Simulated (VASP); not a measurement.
# Ge (Fd-3m) in VASP: single point with HSE06

Aim: the single point of Ge with HSE06.

All numbers are computed with VASP 6.6.1; they aren't measurements. Logs are shortened: lines on timing, memory, paths and dates and some standing lists are left out, and cuts for length are marked.

## 1. The cell of the first run

The structure is cubic, space group Fd-3m (No. 227). The conventional cell has a = 5.676 Å, b = 5.676 Å, c = 5.676 Å, α = 90.00°, β = 90.00°, γ = 90.00°. Within 3.2 Å of Ge (site symmetry -43m) lie 4 Ge at 2.46 Å.

## 2. Single point, HSE06, non-collinear spin, zero start, spin-orbit coupling

File POSCAR:

```
Ge
1.0
    0.0000000000      2.8378823614      2.8378823614
    2.8378823614      0.0000000000      2.8378823614
    2.8378823614      2.8378823614      0.0000000000
Ge
2
Direct
    0.0000000000      0.0000000000      0.0000000000
    0.2500000000      0.2500000000      0.2500000000
```

File INCAR.step1:

```
PREC = Accurate
ENCUT = 520
EDIFF = 1E-5
ISMEAR = 0
SIGMA = 0.1
LREAL = F
LASPH = T
NELM = 150
ALGO = Normal
ISIF = 2
LWAVE = T
LCHARG = F
MAGMOM = 0 0 0 0 0 0
LORBIT = 11
LSORBIT = T
GGA_COMPAT = F
LORBMOM = T
GGA = PE
NBANDS = 40
KPAR = 2
```

File INCAR.step2:

```
PREC = Accurate
ENCUT = 520
EDIFF = 1E-6
ISMEAR = 0
SIGMA = 0.1
LREAL = F
LASPH = T
NELM = 150
ALGO = Normal
ISIF = 2
LWAVE = F
LCHARG = F
MAGMOM = 0 0 0 0 0 0
LORBIT = 11
LSORBIT = T
GGA_COMPAT = F
LORBMOM = T
GGA = PE
LHFCALC = T
HFSCREEN = 0.2079
PRECFOCK = Normal
ISTART = 1
NBANDS = 40
KPAR = 2
```

File KPOINTS:

```
Automatic mesh
0
Gamma
  4 4 4
```

Potentials or basis: VASP PAW PBE potentials, release 64 (Ge_d).

Command:

```sh
> cat potpaw_PBE.64/Ge_d/POTCAR > POTCAR
> cp INCAR.step1 INCAR
> mpirun -np 2 vasp_ncl > vasp.out
> cp INCAR.step2 INCAR
> mpirun -np 2 vasp_ncl > vasp.out
```

OUTCAR:

```text
PREC = Accurate
   ENCUT = 520
   EDIFF = 1E-6
   ISMEAR = 0
   LREAL = F
   LASPH = T
   NELM = 150
   ISIF = 2
   LORBIT = 11
   LSORBIT = T
   GGA = PE
   LHFCALC = T
   HFSCREEN = 0.2079
   PRECFOCK = Normal
   ISTART = 1

 ion  position               nearest neighbor table
   1  0.000  0.000  0.000-   2 2.46   2 2.46   2 2.46   2 2.46
   2  0.250  0.250  0.250-   1 2.46   1 2.46   1 2.46   1 2.46

  LATTYP: Found a face centered cubic cell.
 ALAT       =     5.6757647228

  Lattice vectors:

 A1 = (   0.0000000000,   2.8378823614,   2.8378823614)
 A2 = (   2.8378823614,   0.0000000000,   2.8378823614)
 A3 = (   2.8378823614,   2.8378823614,   0.0000000000)

Analysis of symmetry for initial positions (statically):
=====================================================================
 Subroutine PRICEL returns:
 Original cell was already a primitive cell.

 Routine SETGRP: Setting up the symmetry group for a
 face centered cubic supercell.

 Subroutine GETGRP returns: Found 48 space group operations
 (whereof 24 operations were pure point group operations)
 out of a pool of 48 trial point group operations.

The static configuration has the point symmetry T_d .
 The point group associated with its full space group is O_h .

Analysis of symmetry for dynamics (positions and initial velocities):
=====================================================================
 Subroutine PRICEL returns:
 Original cell was already a primitive cell.

 Routine SETGRP: Setting up the symmetry group for a
 face centered cubic supercell.

 Subroutine GETGRP returns: Found 48 space group operations
 (whereof 24 operations were pure point group operations)
 out of a pool of 48 trial point group operations.

The dynamic configuration has the point symmetry T_d .
 The point group associated with its full space group is O_h .

Analysis of structural, dynamic, and magnetic symmetry:
=====================================================================
 Subroutine PRICEL returns:
 Original cell was already a primitive cell.

 Routine SETGRP: Setting up the symmetry group for a
 face centered cubic supercell.

 Subroutine GETGRP returns: Found 48 space group operations
 (whereof 24 operations were pure point group operations)
 out of a pool of 48 trial point group operations.

The overall configuration has the point symmetry T_d .
 The point group associated with its full space group is O_h .

 Subroutine INISYM returns: Found 48 space group operations
 (whereof 24 operations are pure point group operations),
 and found     1 'primitive' translations

----------------------------------------------------------------------------------------

                                     Primitive cell

  volume of cell :      45.7102

  direct lattice vectors                    reciprocal lattice vectors
     0.000000000  2.837882361  2.837882361    -0.176187712  0.176187712  0.176187712
     2.837882361  0.000000000  2.837882361     0.176187712 -0.176187712  0.176187712
     2.837882361  2.837882361  0.000000000     0.176187712  0.176187712 -0.176187712

  length of vectors
     4.013371724  4.013371724  4.013371724     0.305166069  0.305166069  0.305166069

  position of ions in fractional coordinates (direct lattice)
     0.000000000  0.000000000  0.000000000
     0.250000000  0.250000000  0.250000000

  ion indices of the primitive-cell ions
   primitive index   ion index
                 1           1
                 2           2

----------------------------------------------------------------------------------------

 KPOINTS: Automatic mesh

Automatic generation of k-mesh.
 Grid dimensions read from file:
 generate k-points for:    4    4    4

 Generating k-lattice:
[... 89 lines left out ...]
  NGX = 24; NGY = 24; NGZ = 24

 number of electron      28.0000014 magnetization      -0.0000000     -0.0000000     -0.0000000

 number of electron      28.0000014 magnetization      -0.0000000      0.0000000      0.0000000

 number of electron      28.0000014 magnetization       0.0000000     -0.0000000     -0.0000000

 Free energy of the ion-electron system (eV)
  ---------------------------------------------------
  ext. energy  EPLUGINS =         0.00000000
  ---------------------------------------------------
  free energy    TOTEN  =       -10.47444663 eV

  energy without entropy =      -10.47444663  energy(sigma->0) =      -10.47444663

 E-fermi :   5.0568     XC(G=0):  -8.1707

 val. band max:        4.6891490177   @ k =   0.0000   0.0000   0.0000
 cond. band min:       5.4339738881   @ k =   0.5000   0.0000   0.0000
 fundamental gap:      0.7448248704
 Fermi energy:         5.0567830537

 k-point     1 :       0.0000    0.0000    0.0000
  band No.  band energies     occupation
      1     -23.5833      1.00000
      2     -23.5833      1.00000
      3     -23.5833      1.00000
      4     -23.5833      1.00000
      5     -23.5226      1.00000
      6     -23.5226      1.00000
[... 333 lines left out ...]
     39      16.8436      0.00000
     40      16.8436      0.00000

------------------------ aborting loop because EDIFF is reached ----------------------------------------

  FORCE on cell =-STRESS in cart. coord.  units (eV):
  Direction    XX          YY          ZZ          XY          YZ          ZX
  --------------------------------------------------------------------------------------
  -------------------------------------------------------------------------------------
  Total        0.1278899      0.1278899      0.1278899     -0.0000000     -0.0000000      0.0000000
  in kB        4.4826385      4.4826385      4.4826385     -0.0000000     -0.0000000      0.0000000
  external PRESSURE =       4.4826385 kB  Pullay stress =       0.0000000 kB

 VOLUME and BASIS-vectors are now :
 -----------------------------------------------------------------------------
  energy-cutoff  :      520.00
  volume of cell :       45.71
      direct lattice vectors                 reciprocal lattice vectors
     0.000000000  2.837882361  2.837882361    -0.176187712  0.176187712  0.176187712
     2.837882361  0.000000000  2.837882361     0.176187712 -0.176187712  0.176187712
     2.837882361  2.837882361  0.000000000     0.176187712  0.176187712 -0.176187712

 POSITION                                       TOTAL-FORCE (eV/Angst)
 -----------------------------------------------------------------------------------
      0.00000      0.00000      0.00000         0.000000      0.000000      0.000000
      1.41894      1.41894      1.41894        -0.000000     -0.000000     -0.000000
 -----------------------------------------------------------------------------------
    total drift:                               -0.000001     -0.000001     -0.000000

  FREE ENERGIE OF THE ION-ELECTRON SYSTEM (eV)
  ---------------------------------------------------
  free  energy   TOTEN  =       -10.4744466342 eV

  energy  without entropy=      -10.4744466294  energy(sigma->0) =      -10.47444663

 orbital moment (x)

 # of ion     p       d       tot
 ----------------------------------------
  1         0.000   0.000   0.000
  2         0.000   0.000   0.000
 ----------------------------------------
            0.000   0.000   0.000

 orbital moment (y)

 # of ion     p       d       tot
 ----------------------------------------
  1        -0.000  -0.000  -0.000
  2        -0.000   0.000   0.000
 ----------------------------------------
           -0.000   0.000   0.000

 orbital moment (z)

 # of ion     p       d       tot
 ----------------------------------------
  1         0.000   0.000   0.000
  2         0.000   0.000   0.000
 ----------------------------------------
            0.000   0.000   0.000

 Spin-Orbit-Coupling matrix elements

 Ion:    1  E_soc:     -0.0164422
 l=   1
     0.0000000    -0.0018760    -0.0018760
    -0.0018760     0.0000000    -0.0018760
    -0.0018760    -0.0018760     0.0000000
 l=   2
     0.0000000    -0.0001751     0.0000000    -0.0001751    -0.0006893
    -0.0001751     0.0000000    -0.0005169    -0.0001751    -0.0001723
     0.0000000    -0.0005169     0.0000000    -0.0005170     0.0000000
    -0.0001751    -0.0001751    -0.0005170     0.0000000    -0.0001723
    -0.0006893    -0.0001723     0.0000000    -0.0001723     0.0000000
 l=   3
     0.0000000     0.0000000     0.0000000     0.0000000     0.0000000     0.0000000     0.0000000
     0.0000000     0.0000000     0.0000000     0.0000000     0.0000000     0.0000000     0.0000000
     0.0000000     0.0000000     0.0000000     0.0000000     0.0000000     0.0000000     0.0000000
     0.0000000     0.0000000     0.0000000     0.0000000     0.0000000     0.0000000     0.0000000
     0.0000000     0.0000000     0.0000000     0.0000000     0.0000000     0.0000000     0.0000000
     0.0000000     0.0000000     0.0000000     0.0000000     0.0000000     0.0000000     0.0000000
     0.0000000     0.0000000     0.0000000     0.0000000     0.0000000     0.0000000     0.0000000

 Ion:    2  E_soc:     -0.0164422
 l=   1
     0.0000000    -0.0018760    -0.0018760
    -0.0018760     0.0000000    -0.0018760
    -0.0018760    -0.0018760     0.0000000
 l=   2
     0.0000000    -0.0001751     0.0000000    -0.0001751    -0.0006893
    -0.0001751     0.0000000    -0.0005169    -0.0001751    -0.0001723
     0.0000000    -0.0005169     0.0000000    -0.0005170     0.0000000
    -0.0001751    -0.0001751    -0.0005170     0.0000000    -0.0001723
    -0.0006893    -0.0001723     0.0000000    -0.0001723     0.0000000
 l=   3
     0.0000000     0.0000000     0.0000000     0.0000000     0.0000000     0.0000000     0.0000000
     0.0000000     0.0000000     0.0000000     0.0000000     0.0000000     0.0000000     0.0000000
     0.0000000     0.0000000     0.0000000     0.0000000     0.0000000     0.0000000     0.0000000
     0.0000000     0.0000000     0.0000000     0.0000000     0.0000000     0.0000000     0.0000000
     0.0000000     0.0000000     0.0000000     0.0000000     0.0000000     0.0000000     0.0000000
     0.0000000     0.0000000     0.0000000     0.0000000     0.0000000     0.0000000     0.0000000
     0.0000000     0.0000000     0.0000000     0.0000000     0.0000000     0.0000000     0.0000000

 total charge

# of ion       s       p       d       tot
------------------------------------------
    1        1.094   1.310  10.026  12.430
    2        1.094   1.310  10.026  12.430
--------------------------------------------------
tot          2.187   2.619  20.053  24.859

 magnetization (x)

# of ion       s       p       d       tot
------------------------------------------
    1        0.000  -0.000  -0.000  -0.000
    2        0.000  -0.000  -0.000   0.000
--------------------------------------------------
tot          0.000  -0.000  -0.000   0.000

 magnetization (y)

# of ion       s       p       d       tot
------------------------------------------
    1        0.000  -0.000   0.000   0.000
    2       -0.000  -0.000   0.000  -0.000
--------------------------------------------------
tot          0.000  -0.000   0.000   0.000

 magnetization (z)

# of ion       s       p       d       tot
------------------------------------------
    1       -0.000  -0.000   0.000  -0.000
    2       -0.000   0.000   0.000  -0.000
--------------------------------------------------
tot         -0.000  -0.000   0.000  -0.000
```

Run time: 37 min. Hardware: 2 MPI ranks of Intel Xeon Platinum 8488C (Sapphire Rapids), shared host; peak memory 0.39 GiB.

Results:

* Free energy: -10.4744 eV
* Pressure: 0.4 GPa
* Net moment: 0.00 μB per cell
* Valence electrons inside the program's atomic spheres: Ge 12.43

Moments on the atoms (μB; x, y, z):
```
Ge  0.00 0.00 0.00
Ge  0.00 0.00 0.00
```

Caveat: the k points lie up to 0.48 Å⁻¹ apart; the PAW data sets were made with another functional, which shifts forces and pressure a little.
